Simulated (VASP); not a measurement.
# TiCo2 (Fd-3m) in VASP: further runs, part 2 of 2

VASP 6.6.1.

## 5. Single point, r2SCAN

POSCAR reads:

```
TiCo2
1.0
    0.0000000000      3.3520000000      3.3520000000
    3.3520000000      0.0000000000      3.3520000000
    3.3520000000      3.3520000000      0.0000000000
Ti Co
2 4
Direct
    0.5000000000      0.5000000000      0.5000000000
    0.7500000000      0.7500000000      0.7500000000
    0.1250000000      0.1250000000      0.1250000000
    0.6250000000      0.1250000000      0.1250000000
    0.1250000000      0.1250000000      0.6250000000
    0.1250000000      0.6250000000      0.1250000000
```

INCAR.step1 reads:

```
SYSTEM = TiCo2
PREC     = Accurate       ! precision mode
ENCUT    = 520            ! plane-wave cutoff, eV
ISMEAR   = 0              ! smearing method
SIGMA    = 0.1            ! smearing width, eV
LREAL    = .FALSE.        ! projectors in reciprocal space
LASPH    = .TRUE.         ! aspherical terms in the spheres
NELM     = 60             ! most SCF steps
NBANDS   = 39             ! bands
GGA      = PE             ! functional
ALGO     = Normal         ! electronic algorithm
EDIFF    = 1E-4           ! SCF threshold, eV
LWAVE    = .TRUE.         ! write WAVECAR
LCHARG   = .FALSE.        ! write CHGCAR
```

INCAR.step2 reads:

```
SYSTEM = TiCo2
PREC     = Accurate       ! precision mode
ENCUT    = 520            ! plane-wave cutoff, eV
EDIFF    = 1E-6           ! SCF threshold, eV
ISMEAR   = 0              ! smearing method
SIGMA    = 0.1            ! smearing width, eV
LREAL    = .FALSE.        ! projectors in reciprocal space
LASPH    = .TRUE.         ! aspherical terms in the spheres
NELM     = 60             ! most SCF steps
ALGO     = Normal         ! electronic algorithm
ISIF     = 2              ! what is computed and relaxed
LWAVE    = .FALSE.        ! write WAVECAR
LCHARG   = .FALSE.        ! write CHGCAR
METAGGA  = R2SCAN         ! meta-GGA
LMIXTAU  = .TRUE.       
NBANDS   = 39             ! bands
ISTART   = 1
```

KPOINTS reads:

```
regular mesh
0
G
  10 10 10
  0 0 0
```

Potentials or basis: VASP PAW PBE potentials, release 64 (Ti_sv, Co).

Started as:

```bash
> cat potpaw_PBE.64/Ti_sv/POTCAR potpaw_PBE.64/Co/POTCAR > POTCAR
> cp INCAR.step1 INCAR
> mpirun -np 1 vasp_std > vasp.out
> cp INCAR.step2 INCAR
> mpirun -np 1 vasp_std > vasp.out
```

OUTCAR:

```text
SYSTEM = TiCo2
   PREC = Accurate
   ENCUT = 520
   EDIFF = 1E-6
   ISMEAR = 0
   LREAL = .FALSE.
   LASPH = .TRUE.
   NELM = 60
   ISIF = 2
   METAGGA = R2SCAN
   ISTART = 1

 ion  position               nearest neighbor table
   1  0.500  0.500  0.500-   3 2.78   5 2.78   6 2.78   3 2.78   4 2.78   5 2.78   3 2.78   4 2.78
                             6 2.78   4 2.78   5 2.78   6 2.78   2 2.90   2 2.90   2 2.90   2 2.90
   2  0.750  0.750  0.750-   4 2.78   5 2.78   6 2.78   3 2.78   4 2.78   6 2.78   3 2.78   4 2.78
                             5 2.78   3 2.78   5 2.78   6 2.78   1 2.90   1 2.90   1 2.90   1 2.90
   3  0.125  0.125  0.125-   4 2.37   5 2.37   6 2.37   5 2.37   6 2.37   4 2.37   1 2.78   2 2.78
                             1 2.78   2 2.78   1 2.78   2 2.78
   4  0.625  0.125  0.125-   3 2.37   5 2.37   6 2.37   3 2.37   5 2.37   6 2.37   2 2.78   1 2.78
                             1 2.78   2 2.78   2 2.78   1 2.78
   5  0.125  0.125  0.625-   3 2.37   3 2.37   4 2.37   6 2.37   6 2.37   4 2.37   1 2.78   2 2.78
                             1 2.78   2 2.78   1 2.78   2 2.78
   6  0.125  0.625  0.125-   3 2.37   5 2.37   3 2.37   4 2.37   5 2.37   4 2.37   2 2.78   1 2.78
                             2 2.78   2 2.78   1 2.78   1 2.78

  LATTYP: Found a face centered cubic cell.
 ALAT       =     6.7040000000

  Lattice vectors:

 A1 = (   0.0000000000,   3.3520000000,   3.3520000000)
 A2 = (   3.3520000000,   0.0000000000,   3.3520000000)
 A3 = (   3.3520000000,   3.3520000000,   0.0000000000)

Analysis of symmetry for initial positions (statically):
=====================================================================
 Subroutine PRICEL returns:
 Original cell was already a primitive cell.

 Routine SETGRP: Setting up the symmetry group for a
 face centered cubic supercell.

 Subroutine GETGRP returns: Found 48 space group operations
 (whereof 24 operations were pure point group operations)
 out of a pool of 48 trial point group operations.

The static configuration has the point symmetry T_d .
 The point group associated with its full space group is O_h .

Analysis of symmetry for dynamics (positions and initial velocities):
=====================================================================
 Subroutine PRICEL returns:
 Original cell was already a primitive cell.

 Routine SETGRP: Setting up the symmetry group for a
 face centered cubic supercell.

 Subroutine GETGRP returns: Found 48 space group operations
 (whereof 24 operations were pure point group operations)
 out of a pool of 48 trial point group operations.

The dynamic configuration has the point symmetry T_d .
 The point group associated with its full space group is O_h .

 Subroutine INISYM returns: Found 48 space group operations
 (whereof 24 operations are pure point group operations),
 and found     1 'primitive' translations

----------------------------------------------------------------------------------------

                                     Primitive cell

  volume of cell :      75.3255

  direct lattice vectors                    reciprocal lattice vectors
     0.000000000  3.352000000  3.352000000    -0.149164678  0.149164678  0.149164678
     3.352000000  0.000000000  3.352000000     0.149164678 -0.149164678  0.149164678
     3.352000000  3.352000000  0.000000000     0.149164678  0.149164678 -0.149164678

  length of vectors
[... 51 lines left out ...]
  0.400000  0.000000  0.000000      8.000000
  0.500000  0.000000  0.000000      4.000000
[... 16 lines left out ...]
  0.300000  0.300000  0.000000      6.000000
  0.400000  0.300000  0.000000     24.000000
 [... further k-points ...]
   k-points           NKPTS =     47   k-points in BZ     NKDIM =     47   number of bands    NBANDS=     39
   number of dos      NEDOS =    301   number of ions     NIONS =      6
   total plane-waves  NPLWV =  46656
   dimension x,y,z NGX =    36 NGY =   36 NGZ =   36
   dimension x,y,z NGXF=    72 NGYF=   72 NGZF=   72
   ions per type =               2   4
   NGX,Y,Z   is equivalent  to a cutoff of  12.63, 12.63, 12.63 a.u.
   NGXF,Y,Z  is equivalent  to a cutoff of  25.25, 25.25, 25.25 a.u.
 SYSTEM =  TiCo2
   PREC   = accura    normal or accurate (medium, high low for compatibility)
   ISTART =      1    job   : 0-new  1-cont  2-samecut
   ICHARG =      0    charge: 1-file 2-atom 10-const
   ISPIN  =      1    spin polarized calculation?
   LNONCOLLINEAR =      F non collinear calculations
   LSORBIT =      F    spin-orbit coupling
   LASPH  =      T    aspherical Exc in radial PAW
   ENCUT  =  520.0 eV  38.22 Ry    6.18 a.u.   8.81  8.81  8.81*2*pi/ulx,y,z
   NELM   =     60;   NELMIN=  2; NELMDL=  0     # of ELM steps
   EDIFF  = 0.1E-05   stopping-criterion for ELM
   LREAL  =      F    real-space projection
   EDIFFG = 0.1E-04   stopping-criterion for IOM
   NSW    =      0    number of steps for IOM
   IBRION =     -1    ionic relax: 0-MD 1-quasi-New 2-CG
   NFREE  =      0    steps in history (QN), initial steepest desc. (CG)
   ISIF   =      2    stress and relaxation
   ISYM   =      2    0-nonsym 1-usesym 2-fastsym
   POTIM  = 0.5000    time-step for ionic-motion
   TEBEG  =    0.0;   TEEND  =   0.0 temperature during run
   PSTRESS=    0.0 pullay stress
   NELECT =      60.0000    total number of electrons
   NUPDOWN=      -1.0000    fix difference up-down
   EMIN   =  10.00;   EMAX   =-10.00  energy-range for DOS
   EFERMI =   0.00;   METHOD = LEGACY
   ISMEAR =     0;   SIGMA  =   0.10  broadening in eV -4-tet -1-fermi 0-gaus
   EFERMI_NEDOS =   21; number of points for ismear=-14 and -15
   IALGO  =     38    algorithm
   IMIX   =      4    mixing-type and parameters
     AMIX     =   0.40;   BMIX     =  1.00
     AMIX_MAG =   1.60;   BMIX_MAG =  1.00
  volume/ion in A,a.u.               =      12.55        84.72
  Fermi-wavevector in a.u.,A,eV,Ry     =   1.517555  2.867764 31.333871  2.302975
  Thomas-Fermi vector in A             =   2.626795
   LORBIT       =      0    0 simple, 1 ext, 2 COOP (PROOUT), +10 PAW based schemes
   METAGGA = R2SCAN    functional components
   LHFCALC =     F    Hartree Fock is set to
   AEXX    =    0.0000 exact exchange contribution
   IVDW    =     0    specifies the selected vdW correction
   LEPSILON=     F    determine dielectric tensor
   LRPA    =     F    only Hartree local field effects (RPA)
 non-spin polarized calculation
 Gauss-broadening in eV      SIGMA  =   0.10
  energy-cutoff  :      520.00
  volume of cell :       75.33
 maximum number of plane-waves:      2085
   NGX = 17   NGY = 17   NGZ = 17

 number of electron      60.0000021 magnetization

 Free energy of the ion-electron system (eV)
  ---------------------------------------------------
  ext. energy  EPLUGINS =         0.00000000
  ---------------------------------------------------
  free energy    TOTEN  =       -79.51505315 eV

  energy without entropy =      -79.47023045  energy(sigma->0) =      -79.49264180

 E-fermi :   9.7492     XC(G=0): -13.8881

 val. band max:        9.7461368726   @ k =   0.4000   0.4000   0.0000
 cond. band min:       9.7526917944   @ k =  -0.2000   0.2000   0.0000
 fundamental gap:      0.0065549218
 Fermi energy:         9.7491675555

 k-point     1 :       0.0000    0.0000    0.0000
  band No.  band energies     occupation
      1     -49.8828      2.00000
      2     -49.8000      2.00000
      3     -25.1223      2.00000
      4     -25.1222      2.00000
      5     -25.1222      2.00000
      6     -24.9388      2.00000
[... 997 lines left out ...]
     38      11.8609      0.00000
     39      12.0442      0.00000

 [... further k-points ...]

------------------------ aborting loop because EDIFF is reached ----------------------------------------

  FORCE on cell =-STRESS in cart. coord.  units (eV):
  Direction    XX          YY          ZZ          XY          YZ          ZX
  --------------------------------------------------------------------------------------
  -------------------------------------------------------------------------------------
  Total       -5.2833131     -5.2833131     -5.2833131      0.0000000      0.0000000     -0.0000000
  in kB     -112.3763455   -112.3763455   -112.3763455      0.0000000      0.0000000     -0.0000000
  external PRESSURE =    -112.3763455 kB  Pullay stress =       0.0000000 kB

 VOLUME and BASIS-vectors are now :
 -----------------------------------------------------------------------------
  energy-cutoff  :      520.00
  volume of cell :       75.33
      direct lattice vectors                 reciprocal lattice vectors
     0.000000000  3.352000000  3.352000000    -0.149164678  0.149164678  0.149164678
     3.352000000  0.000000000  3.352000000     0.149164678 -0.149164678  0.149164678
     3.352000000  3.352000000  0.000000000     0.149164678  0.149164678 -0.149164678

 POSITION                                       TOTAL-FORCE (eV/Angst)
 -----------------------------------------------------------------------------------
      3.35200      3.35200      3.35200         0.000000      0.000000      0.000000
      5.02800      5.02800      5.02800        -0.000000     -0.000000     -0.000000
      0.83800      0.83800      0.83800         0.000000      0.000000     -0.000000
      0.83800      2.51400      2.51400         0.000000     -0.000000     -0.000000
      2.51400      2.51400      0.83800         0.000000      0.000000     -0.000000
      2.51400      0.83800      2.51400         0.000000     -0.000000     -0.000000
 -----------------------------------------------------------------------------------
    total drift:                                0.000000      0.000000      0.000000

  FREE ENERGIE OF THE ION-ELECTRON SYSTEM (eV)
  ---------------------------------------------------
  free  energy   TOTEN  =       -79.5150531527 eV

  energy  without entropy=      -79.4702304461  energy(sigma->0) =      -79.49264180
```

Run time: 13 min. Hardware: 1 thread of Intel Xeon 8259CL, shared host; peak memory 0.29 GiB.

What came out:

| Item | Value |
| --- | --- |
| Free energy | -79.5151 eV |
| Pressure | -11.2 GPa |
| Band gap on the k mesh | zero (bands 30 and 31 overlap by 0.87 eV) |

Caveat: the cell stands under tension; the PAW data sets were made with another functional, which shifts forces and pressure a little; the run has no spin polarisation. Spin polarisation is off, so any magnetic state and its effect on volume and gap are missing.
